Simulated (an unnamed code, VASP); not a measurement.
# GaSb3 in VASP and in the unnamed code

```
Ga Sb
1.0
    -0.09653    3.62200    3.88749
     3.52547    0.00000    3.79097
     3.62200    3.62200   -0.09653
Ga Sb
1 3
Direct
  0.00000 0.00000 0.00000
  0.25000 0.25000 0.25000
  0.75000 0.75000 0.75000
  0.50000 0.50000 0.50000
```

Change from the starting cell: engineering shear strain xz -0.0533, normal strain along z +0.0733.

Alike in both runs: task single point; functional LDA; k mesh 10 × 10 × 10; occupations gaussian, width 0.15 eV; no spin polarisation.

```csv
,VASP,unnamed code
version,VASP 6.6.1,unnamed code
potentials or method,"VASP PAW LDA potentials, release 64 (Ga_d, Sb)","scalar-relativistic, plane waves, PAW"
plane-wave cutoff (eV),520,420
valence electrons in the cell,28,58
```

|  | VASP | unnamed code | unnamed code less VASP |
| --- | --- | --- | --- |
| gap on the k mesh at the Fermi level (eV) | none | none | - |
| pressure (GPa) | -3.4 | -3.4 | -0.05 |
| traceless stress, the component that is largest in VASP (GPa) | -0.79 | -0.77 | +0.026 |
| rms of the force components (eV/Å) | 0.040 | 0.039 | -0.0007 |

The unnamed code warns that its potentials were made for another functional, while VASP's fit it. LDA's correlation is that of Perdew and Zunger in VASP and of Perdew and Wang (1992) in the unnamed code. Atom by atom the forces differ by 0.001 eV/Å (rms over components). A gap of «none» marks a metal or a gap that the smearing closes. VASP's potentials hold 28 valence electrons a cell and the unnamed code's 58, so a difference there can come from the potentials and not from the codes.

Neither program's run includes spin-orbit coupling.

How long it took:

|  | VASP | unnamed code |
| --- | --- | --- |
| wall time | not given | 56 s |
| run on | 1 core | 2 threads |
| processor | Intel Xeon 6975P-C (Granite Rapids) | Arm Neoverse N1 |
| launch command | `mpirun -np 1 vasp_std > vasp.out` | `dft run input.yaml --threads 2 --pin off --max-ram 4096MiB --backend cpu --events-out ev --progress --plain --runs-dir out` |

Each time is that of a single run on a shared host, so it is rough. A run may also have computed things that aren't shown. The unnamed code was a development build. These times show the scale of the cost.
